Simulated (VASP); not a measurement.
# BaPtPbSe3 (Cmmm) in VASP: single point with PBE

Aim: the single point of BaPtPbSe3 with PBE.

Everything below comes from runs of VASP 6.6.1. Logs are shortened: lines on timing, memory, paths and dates and some standing lists are left out, and cuts for length are marked.

## (1) The cell of the first run

It takes space group Cmmm (No. 65, orthorhombic). Conventional cell: a = 6.037 Å, b = 11.595 Å, c = 5.871 Å, α = 90.00°, β = 90.00°, γ = 90.00°. Within 4.3 Å of Ba (site symmetry mmm) lie 2 Pt at 2.94 Å and 8 Se at 3.02 to 4.00 Å and 4 Pb at 4.21 Å. Pt (site symmetry mmm) has 2 Ba at 2.94 Å and 2 Pb at 3.02 Å within 3.9 Å. Pb (site symmetry mmm) has 6 Se at 2.94 to 3.94 Å and 2 Pt at 3.02 Å within 4.0 Å. Se (site symmetry m2m) has 3 Se at 2.63 to 3.07 Å and 1 Ba at 3.17 Å within 3.5 Å. Within 3.5 Å of Se (site symmetry mmm) lie 2 Se at 2.63 Å and 2 Pb at 2.94 Å and 2 Ba at 3.02 Å.

The cell was generated, and may not be a known phase.

## (2) Single point, PBE

File INCAR:

```
  ALGO = Normal
  EDIFF = 1E-6
  ENCUT = 500
  GGA = PE
  GGA_COMPAT = False
  ISIF = 2
  ISMEAR = 0
  LASPH = True
  LCHARG = True
  LELF = True
  LREAL = False
  LVHAR = True
  LWAVE = False
  NBANDS = 35
  NELM = 120
  PREC = Accurate
  SIGMA = 0.15
```

File KPOINTS:

```
k-points
0
Gamma
  2 2 3
```

File POSCAR:

```
BaPtPbSe3
1.0
    3.0185854038     -5.7972887647      0.0000000000
    3.0185854038      5.7972887647      0.0000000000
    0.0000000000      0.0000000000      5.8709946763
Ba Pt Pb Se
1 1 1 3
Direct
    0.0000000000      0.0000000000      0.0000000000
    0.0000000000      0.0000000000      0.5000000000
    0.5000000000      0.5000000000      0.5000000000
    0.7264658909      0.2735341091      0.0000000000
    0.2735341091      0.7264658909      0.0000000000
    0.5000000000      0.5000000000      0.0000000000
```

Potentials or basis: VASP PAW PBE potentials, release 64 (Ba_sv, Pt, Pb_d, Se).

Run with:

```sh
$ cat potpaw_PBE.64/Ba_sv/POTCAR potpaw_PBE.64/Pt/POTCAR potpaw_PBE.64/Pb_d/POTCAR potpaw_PBE.64/Se/POTCAR > POTCAR
$ mpirun -np 1 vasp_std > vasp.out
```

OUTCAR:

```text
EDIFF = 1E-6
   ENCUT = 500
   GGA = PE
   ISIF = 2
   ISMEAR = 0
   LASPH = True
   LREAL = False
   NELM = 120
   PREC = Accurate

 ion  position               nearest neighbor table
   1  0.000  0.000  0.000-   2 2.94   2 2.94   6 3.02   6 3.02   5 3.17   4 3.17   3 4.21   3 4.21
                             3 4.21   3 4.21
   2  0.000  0.000  0.500-   1 2.94   1 2.94   3 3.02   3 3.02
   3  0.500  0.500  0.500-   6 2.94   6 2.94   2 3.02   2 3.02   1 4.21   1 4.21   1 4.21   1 4.21

   4  0.726  0.274  0.000-   6 2.63   1 3.17
   5  0.274  0.726  0.000-   6 2.63   1 3.17
   6  0.500  0.500  0.000-   4 2.63   5 2.63   3 2.94   3 2.94   1 3.02   1 3.02

  LATTYP: Found a base centered orthorhombic cell.
 ALAT       =     6.0371708076
 B/A-ratio  =     1.9205316362
 C/A-ratio  =     0.9724745023

  Lattice vectors:

 A1 = (   3.0185854038,  -5.7972887647,   0.0000000000)
 A2 = (   3.0185854038,   5.7972887647,   0.0000000000)
 A3 = (   0.0000000000,   0.0000000000,   5.8709946763)

Analysis of symmetry for initial positions (statically):
=====================================================================
 Subroutine PRICEL returns:
 Original cell was already a primitive cell.

 Routine SETGRP: Setting up the symmetry group for a
 base centered orthorhombic supercell.

 Subroutine GETGRP returns: Found  8 space group operations
 (whereof  8 operations were pure point group operations)
 out of a pool of  8 trial point group operations.

The static configuration has the point symmetry D_2h.

Analysis of symmetry for dynamics (positions and initial velocities):
=====================================================================
 Subroutine PRICEL returns:
 Original cell was already a primitive cell.

 Routine SETGRP: Setting up the symmetry group for a
 base centered orthorhombic supercell.

 Subroutine GETGRP returns: Found  8 space group operations
 (whereof  8 operations were pure point group operations)
 out of a pool of  8 trial point group operations.

The dynamic configuration has the point symmetry D_2h.

 Subroutine INISYM returns: Found  8 space group operations
 (whereof  8 operations are pure point group operations),
 and found     1 'primitive' translations

----------------------------------------------------------------------------------------

                                     Primitive cell

  volume of cell :     205.4802

  direct lattice vectors                    reciprocal lattice vectors
     3.018585404 -5.797288765  0.000000000     0.165640501 -0.086247213  0.000000000
     3.018585404  5.797288765  0.000000000     0.165640501  0.086247213  0.000000000
     0.000000000  0.000000000  5.870994676     0.000000000  0.000000000  0.170328889

  length of vectors
     6.536085592  6.536085592  5.870994676     0.186749451  0.186749451  0.170328889

  position of ions in fractional coordinates (direct lattice)
     0.000000000  0.000000000  0.000000000
     0.000000000  0.000000000  0.500000000
     0.500000000  0.500000000  0.500000000
     0.726465891  0.273534109  0.000000000
     0.273534109  0.726465891  0.000000000
     0.500000000  0.500000000  0.000000000

  ion indices of the primitive-cell ions
   primitive index   ion index
                 1           1
                 2           2
                 3           3
                 4           4
                 5           5
                 6           6

----------------------------------------------------------------------------------------

 KPOINTS: k-points

Automatic generation of k-mesh.
 Grid dimensions read from file:
 generate k-points for:    2    2    3

 Generating k-lattice:

  Cartesian coordinates                     Fractional coordinates (reciprocal lattice)
     0.082820251 -0.043123607  0.000000000     0.500000000  0.000000000  0.000000000
     0.082820251  0.043123607  0.000000000     0.000000000  0.500000000  0.000000000
     0.000000000  0.000000000  0.056776296     0.000000000  0.000000000  0.333333333

  Length of vectors
     0.093374726  0.093374726  0.056776296

  Shift w.r.t. Gamma in fractional coordinates (k-lattice)
     0.000000000  0.000000000  0.000000000

 Subroutine IBZKPT returns following result:
 ===========================================

 Found      6 irreducible k-points:

 Following reciprocal coordinates:
            Coordinates               Weight
  0.000000  0.000000  0.000000      1.000000
  0.500000  0.000000  0.000000      2.000000
  0.500000  0.500000  0.000000      1.000000
  0.000000  0.000000  0.333333      2.000000
  0.500000  0.000000  0.333333      4.000000
  0.500000  0.500000  0.333333      2.000000
   k-points           NKPTS =      6   k-points in BZ     NKDIM =      6   number of bands    NBANDS=     35
   number of dos      NEDOS =    301   number of ions     NIONS =      6
   total plane-waves  NPLWV = 110592
   dimension x,y,z NGX =    48 NGY =   48 NGZ =   48
   dimension x,y,z NGXF=    96 NGYF=   96 NGZF=   96
   ions per type =               1   1   1   3
   NGX,Y,Z   is equivalent  to a cutoff of  12.21, 12.21, 13.59 a.u.
   NGXF,Y,Z  is equivalent  to a cutoff of  24.42, 24.42, 27.18 a.u.
 SYSTEM =  unknown system
   PREC   = accura    normal or accurate (medium, high low for compatibility)
   ISTART =      0    job   : 0-new  1-cont  2-samecut
   ICHARG =      2    charge: 1-file 2-atom 10-const
   ISPIN  =      1    spin polarized calculation?
   LNONCOLLINEAR =      F non collinear calculations
   LSORBIT =      F    spin-orbit coupling
   LASPH  =      T    aspherical Exc in radial PAW
   ENCUT  =  500.0 eV  36.75 Ry    6.06 a.u.  11.92 11.92 10.70*2*pi/ulx,y,z
   NELM   =    120;   NELMIN=  2; NELMDL= -5     # of ELM steps
   EDIFF  = 0.1E-05   stopping-criterion for ELM
   LREAL  =      F    real-space projection
   EDIFFG = 0.1E-04   stopping-criterion for IOM
   NSW    =      0    number of steps for IOM
   IBRION =     -1    ionic relax: 0-MD 1-quasi-New 2-CG
   NFREE  =      0    steps in history (QN), initial steepest desc. (CG)
   ISIF   =      2    stress and relaxation
   ISYM   =      2    0-nonsym 1-usesym 2-fastsym
   POTIM  = 0.5000    time-step for ionic-motion
   TEBEG  =    0.0;   TEEND  =   0.0 temperature during run
   PSTRESS=    0.0 pullay stress
   NELECT =      52.0000    total number of electrons
   NUPDOWN=      -1.0000    fix difference up-down
   EMIN   =  10.00;   EMAX   =-10.00  energy-range for DOS
   EFERMI =   0.00;   METHOD = LEGACY
   ISMEAR =     0;   SIGMA  =   0.15  broadening in eV -4-tet -1-fermi 0-gaus
   EFERMI_NEDOS =   21; number of points for ismear=-14 and -15
   IALGO  =     38    algorithm
   IMIX   =      4    mixing-type and parameters
     AMIX     =   0.40;   BMIX     =  1.00
     AMIX_MAG =   1.60;   BMIX_MAG =  1.00
  volume/ion in A,a.u.               =      34.25       231.11
  Fermi-wavevector in a.u.,A,eV,Ry     =   1.035506  1.956822 14.589153  1.072273
  Thomas-Fermi vector in A             =   2.169852
   LORBIT       =      0    0 simple, 1 ext, 2 COOP (PROOUT), +10 PAW based schemes
   GGA     = PE    functional components
   LHFCALC =     F    Hartree Fock is set to
   AEXX    =    0.0000 exact exchange contribution
   IVDW    =     0    specifies the selected vdW correction
   LEPSILON=     F    determine dielectric tensor
   LRPA    =     F    only Hartree local field effects (RPA)
 non-spin polarized calculation
 Gauss-broadening in eV      SIGMA  =   0.15
  energy-cutoff  :      500.00
  volume of cell :      205.48
 maximum number of plane-waves:      5226
 NGX is ok and might be reduce to    48

 number of electron      51.9999997 magnetization

 Free energy of the ion-electron system (eV)
  ---------------------------------------------------
  ext. energy  EPLUGINS =         0.00000000
  ---------------------------------------------------
  free energy    TOTEN  =       -22.12830812 eV

  energy without entropy =      -22.07072963  energy(sigma->0) =      -22.09951887

 E-fermi :   1.9196     XC(G=0):  -8.3968

 val. band max:        1.8238878998   @ k =   0.0000   0.0000   0.3333
 cond. band min:       1.9838656836   @ k =   0.5000   0.5000   0.0000
 fundamental gap:      0.1599777838
 Fermi energy:         1.9196229960

 k-point     1 :       0.0000    0.0000    0.0000
  band No.  band energies     occupation
      1     -24.5918      2.00000
      2     -15.0649      2.00000
      3     -14.9980      2.00000
      4     -14.8934      2.00000
      5     -14.8537      2.00000
      6     -14.7951      2.00000
[... 27 lines left out ...]
     34       7.1619      0.00000
     35       7.3483      0.00000

 k-point     2 :       0.5000    0.0000    0.0000
  band No.  band energies     occupation
      1     -24.5894      2.00000
      2     -15.0679      2.00000
      3     -14.9980      2.00000
      4     -14.8923      2.00000
      5     -14.8397      2.00000
      6     -14.7944      2.00000
[... 27 lines left out ...]
     34       7.8471      0.00000
     35       8.1054      0.00000

 k-point     3 :       0.5000    0.5000    0.0000
  band No.  band energies     occupation
      1     -24.5912      2.00000
      2     -15.0647      2.00000
      3     -14.9981      2.00000
      4     -14.8933      2.00000
      5     -14.8535      2.00000
      6     -14.7951      2.00000
[... 27 lines left out ...]
     34       7.4410      0.00000
     35       7.5329      0.00000

 k-point     4 :       0.0000    0.0000    0.3333
  band No.  band energies     occupation
      1     -24.5849      2.00000
      2     -15.0473      2.00000
      3     -14.9994      2.00000
      4     -14.8934      2.00000
      5     -14.8405      2.00000
      6     -14.7968      2.00000
[... 27 lines left out ...]
     34       7.0418      0.00000
     35       7.1118      0.00000

 k-point     5 :       0.5000    0.0000    0.3333
  band No.  band energies     occupation
      1     -24.5825      2.00000
      2     -15.0473      2.00000
      3     -14.9995      2.00000
      4     -14.8922      2.00000
      5     -14.8259      2.00000
      6     -14.7946      2.00000
[... 27 lines left out ...]
     34       7.0567      0.00000
     35       8.0054      0.00000

 k-point     6 :       0.5000    0.5000    0.3333
  band No.  band energies     occupation
      1     -24.5843      2.00000
      2     -15.0472      2.00000
      3     -14.9997      2.00000
      4     -14.8933      2.00000
      5     -14.8404      2.00000
      6     -14.7968      2.00000
[... 27 lines left out ...]
     34       6.9460      0.00000
     35       6.9994      0.00000

------------------------ aborting loop because EDIFF is reached ----------------------------------------

  FORCE on cell =-STRESS in cart. coord.  units (eV):
  Direction    XX          YY          ZZ          XY          YZ          ZX
  --------------------------------------------------------------------------------------
  -------------------------------------------------------------------------------------
  Total        0.6974231      0.9502374      1.9794819      0.0000000      0.0000000      0.0000000
  in kB        5.4379701      7.4092218     15.4344810      0.0000000      0.0000000      0.0000000
  external PRESSURE =       9.4272243 kB  Pullay stress =       0.0000000 kB

 VOLUME and BASIS-vectors are now :
 -----------------------------------------------------------------------------
  energy-cutoff  :      500.00
  volume of cell :      205.48
      direct lattice vectors                 reciprocal lattice vectors
     3.018585404 -5.797288765  0.000000000     0.165640501 -0.086247213  0.000000000
     3.018585404  5.797288765  0.000000000     0.165640501  0.086247213  0.000000000
     0.000000000  0.000000000  5.870994676     0.000000000  0.000000000  0.170328889

 POSITION                                       TOTAL-FORCE (eV/Angst)
 -----------------------------------------------------------------------------------
      0.00000      0.00000      0.00000        -0.000000      0.000000      0.000000
      0.00000      0.00000      2.93550        -0.000000      0.000000      0.000000
      3.01859      0.00000      2.93550         0.000000     -0.000000      0.000000
      3.01859     -2.62578      0.00000        -0.000000      0.071748      0.000000
      3.01859      2.62578      0.00000        -0.000000     -0.071748      0.000000
      3.01859      0.00000      0.00000        -0.000000      0.000000      0.000000
 -----------------------------------------------------------------------------------
    total drift:                               -0.000000     -0.000000      0.000000

  FREE ENERGIE OF THE ION-ELECTRON SYSTEM (eV)
  ---------------------------------------------------
  free  energy   TOTEN  =       -22.1283081220 eV

  energy  without entropy=      -22.0707296261  energy(sigma->0) =      -22.09951887
```

Run time: 2.3 min. Hardware: 1 thread of Intel Xeon 8259CL, shared host; peak memory 0.32 GiB.

What came out:

```
Free energy            : -22.1283 eV
Pressure               : 0.9 GPa
Largest force          : 0.072 eV/Å
Band gap on the k mesh : zero (bands 26 and 27 overlap by 0.37 eV)
```

Forces on the atoms (eV/Å):
```
Ba   0.000  0.000  0.000
Pt   0.000  0.000  0.000
Pb   0.000  0.000  0.000
Se   0.000  0.072  0.000
Se   0.000 -0.072  0.000
Se   0.000  0.000  0.000
```

Caveat: the k points lie up to 0.59 Å⁻¹ apart; spin-orbit coupling is left out, which moves the levels of the heavy elements.

The gap in the log of VASP goes by the Fermi energy; the results here count the filled bands.